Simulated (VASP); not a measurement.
Cu, 1 atom in the cell. Symmetry: Fm-3m, No. 225, cubic system. The conventional cell has a = 3.563 Å, b = 3.563 Å, c = 3.563 Å, α = 90.00°, β = 90.00°, γ = 90.00°. Cu (site symmetry m-3m) has 12 Cu at 2.52 Å within 3.3 Å. 

| Item | Value |
| --- | --- |
| Program | VASP 6.6.1 |
| Task | single point |
| Functional | PBEsol |
| Potentials or basis | VASP PAW PBE potentials, release 64 (Cu) |
| Cutoff | 600 eV |
| k mesh | 22 × 22 × 22 |
| Occupations | fermi-dirac, width 0.05 eV |
| Spin | no spin polarisation |
| Dipole correction | no |
| Further INCAR settings | ALGO = Normal; EDIFF = 1e-06; NBANDS = 12 |

Potentials or basis: VASP PAW PBE potentials, release 64 (Cu).

Launch:

```sh
$ cat potpaw_PBE.64/Cu/POTCAR > POTCAR
$ mpirun -np 1 vasp_std > vasp.out
```

Hardware: 1 thread of Intel(R) Xeon(R) Platinum 8488C (Sapphire Rapids), on a shared host.

Question: How long does it take, and how much memory?

Answer: It took 23 s on 1 thread of Intel(R) Xeon(R) Platinum 8488C (Sapphire Rapids) (shared host), peak memory 0.17 GiB. Counts: scf iterations 11, k points 328.
